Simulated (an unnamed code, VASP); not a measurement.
## One calculation of YbSe2, two programs

File INCAR:

```
SYSTEM = YbSe2
ALGO = Normal
EDIFF = 1E-6
ENCUT = 520
GGA = PE
ISIF = 2
ISMEAR = 0
ISPIN = 2
LASPH = .True.
LCHARG = .False.
LMAXMIX = 6
LORBIT = 11
LREAL = .False.
LWAVE = .False.
MAGMOM = 0.05 0 0
NBANDS = 29
NELM = 150
PREC = Accurate
SIGMA = 0.05
```

Contents of KPOINTS:

```
k-points
0
Gamma
  10 10 10
  0 0 0
```

Contents of POSCAR:

```
YbSe2
1.0
    0.0000000000      3.4534548615      3.4534548615
    3.4534548615      0.0000000000      3.4534548615
    3.4534548615      3.4534548615      0.0000000000
Yb Se
1 2
Direct
    0.0000000000      0.0000000000      0.0000000000
    0.2500000000      0.2500000000      0.2500000000
    0.7500000000      0.7500000000      0.7500000000
```

Input for the unnamed code:

```yaml
crystal:
  lattice:
    - [0.0, 3.4534548615, 3.4534548615]
    - [3.4534548615, 0.0, 3.4534548615]
    - [3.4534548615, 3.4534548615, 0.0]
  atoms:
    - { symbol: Yb, position: [0.0, 0.0, 0.0], spin: 0.05 }
    - { symbol: Se, position: [0.25, 0.25, 0.25] }
    - { symbol: Se, position: [0.75, 0.75, 0.75] }
basis:
  ecutwfc: 420
  ecutrho_ratio: 4
kpoints:
  mp_grid: { grid: [10, 10, 10] }
hamiltonian:
  xc: pbe
scf:
  occupations: { method: gaussian, width: 0.05 }
output:
  forces: true
  stress: true
  eigenvalues: true
  populations: true
  write_density: true
  write_potential: true
  elf: true
  volumetric_format: npy
magnetization:
  spin_polarized: true
```

Alike in both runs: task single point; functional PBE; k mesh 10 × 10 × 10; occupations gaussian, width 0.05 eV; collinear spin.

|  | VASP | unnamed code |
| --- | --- | --- |
| version | VASP 6.6.1 | unnamed code |
| potentials or method | VASP PAW PBE potentials, release 64 (Yb, Se) | scalar-relativistic, plane waves, PAW |
| plane-wave cutoff (eV) | 520 | 420 |
| valence electrons in the cell | 36 | 56 |

|  | VASP | unnamed code | unnamed code less VASP |
| --- | --- | --- | --- |
| gap on the k mesh at the Fermi level (eV) | none | none | - |
| pressure (GPa) | -0.1 | -1.8 | -1.71 |
| net moment per atom (μB) | 0.04 | 0.00 | -0.040 |
| size of the moment on the site where the two differ most (μB) | 0.07 | 0.00 | -0.068 |

Site moments also hang on the region over which each program counts them. A gap of «none» marks a metal or a gap that the smearing closes. VASP's potentials hold 36 valence electrons a cell and the unnamed code's 56, so a difference there can come from the potentials and not from the codes. The unnamed code's warnings: given moment on shells, seeded moment not kept.

Neither program's run includes spin-orbit coupling.

How long it took:

- unnamed code: 21 s of wall time on 2 threads of an Arm Neoverse V1, started by `dft run input.yaml --threads 2 --pin off --max-ram 2662MiB --backend cpu --events-out ev --progress --plain --runs-dir out`.

Each time is that of a single run on a host shared with other jobs, which can slow it. A run may also have computed things that aren't shown. The unnamed code was a development build.
